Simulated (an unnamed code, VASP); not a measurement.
**Two plane-wave programs on Tl3O**

```
Tl O
1.0
     3.55679    0.00549    0.01265
     1.78123    3.09144   -0.00155
     1.42572   -0.74416    9.83546
Tl O
3 1
Direct
  0.74851 0.62884 0.34436
  0.25149 0.37116 0.65564
  0.00000 0.50000 0.00000
  0.00000 0.00000 0.50000
```

Change from the starting cell: the structure that the rattled cell fell into.

Alike in both runs: functional PBE; k mesh 12 × 12 × 4; occupations gaussian, width 0.1 eV; no spin polarisation.

The unnamed code relaxed the structure, and its values are those at the end. VASP's run is a single point on that final structure, the one shown.

```csv
,VASP,unnamed code
version,VASP 6.6.1,unnamed code
potentials or method,"VASP PAW PBE potentials, release 64 (Tl_d, O)","scalar-relativistic, plane waves, PAW"
plane-wave cutoff (eV),520,420
valence electrons in the cell,45,45
```

|  | VASP | unnamed code | unnamed code less VASP |
| --- | --- | --- | --- |
| gap on the k mesh at the Fermi level (eV) | none | none | - |
| pressure (GPa) | 0.0 | 0.0 | +0.05 |
| rms of the force components (eV/Å) | 0.004 | 0.001 | -0.0022 |

A gap of «none» marks a metal or a gap that the smearing closes.

Spin-orbit coupling is off throughout.

Time and hardware:

- unnamed code: 188 s of wall time on 1 thread of an Intel Xeon at 2.7 GHz, started by `dft run input.yaml --threads 1 --pin off --max-ram 2560MiB --backend cpu --events-out ev --progress --plain --runs-dir out`.

Each time is that of a single run on a host shared with other jobs, which can slow it. The unnamed code's time covers its whole relaxation, of 5 steps. The unnamed code was a development build. These times show the scale of the cost.
